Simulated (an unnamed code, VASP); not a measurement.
Two plane-wave programs on Co

The input INCAR:

```
  ALGO = Normal
  EDIFF = 1E-6
  ENCUT = 520
  GGA = CA
  ISIF = 2
  ISMEAR = -1
  ISPIN = 2
  LASPH = T
  LCHARG = F
  LMAXMIX = 4
  LORBIT = 11
  LREAL = F
  LWAVE = F
  MAGMOM = 1.577 1.603 1.603
  NBANDS = 24
  NELM = 150
  PREC = Accurate
  SIGMA = 0.05
```

Contents of KPOINTS:

```
k-points
0
Gamma
  11 11 15
```

File POSCAR:

```
Co
1.0
    3.8556030654      0.0000000000      0.0000000000
   -1.9278015327      3.3390502015      0.0000000000
    0.0000000000      0.0000000000      2.3767076119
Co
3
Direct
    0.0000000000      0.0000000000      0.0000000000
    0.3333333333      0.6666666667      0.5000000000
    0.6666666667      0.3333333333      0.5000000000
```

Input for the unnamed code:

```yaml
crystal:
  lattice:
    - [3.8556030654, 0.0, 0.0]
    - [-1.9278015327, 3.3390502015, 0.0]
    - [0.0, 0.0, 2.3767076119]
  atoms:
    - { symbol: Co, position: [0.0, 0.0, 0.0], spin: 1.577 }
    - { symbol: Co, position: [0.3333333333, 0.6666666667, 0.5], spin: 1.603 }
    - { symbol: Co, position: [0.6666666667, 0.3333333333, 0.5], spin: 1.603 }
hamiltonian:
  xc: lda
  pseudopotentials:
    kind: paw
    paw:
      Co: "pseudopotentials/Co.paw"
basis:
  ecutwfc: 420
  fft_grid_basis: typed
kpoints:
  mp_grid: { grid: [11, 11, 15], shift: [0, 0, 0] }
magnetization:
  spin_polarized: true
scf:
  occupations: { method: fermi_dirac, width: 0.05 }
  lower_state_search: "off"
output:
  stress: true
```

Alike in both runs: task single point; functional LDA; k mesh 11 × 11 × 15; occupations fermi-dirac, width 0.05 eV; collinear spin.

|  | VASP | unnamed code |
| --- | --- | --- |
| version | VASP 6.6.1 | unnamed code |
| potentials or method | VASP PAW LDA potentials, release 64 (Co) | plane waves (420 eV) with PAW, scalar-relativistic |
| plane-wave cutoff (eV) | 520 | 420 |
| valence electrons in the cell | 27 | 51 |

|  | VASP | unnamed code | unnamed code less VASP |
| --- | --- | --- | --- |
| pressure (GPa) | -1.8 | -0.2 | +1.55 |
| traceless stress, the component that is largest in VASP (GPa) | -0.37 | -0.20 | +0.174 |
| net moment per atom (μB) | 1.52 | 1.56 | +0.039 |
| size of the moment on the site where the two differ most (μB) | 1.51 | 1.59 | +0.083 |

The unnamed code warns that its potentials were made for another functional, while VASP's fit it. LDA's correlation is that of Perdew and Zunger in VASP and of Perdew and Wang (1992) in the unnamed code. Site moments also hang on the region over which each program counts them. VASP's potentials hold 27 valence electrons a cell and the unnamed code's 51, so a difference there can come from the potentials and not from the codes.
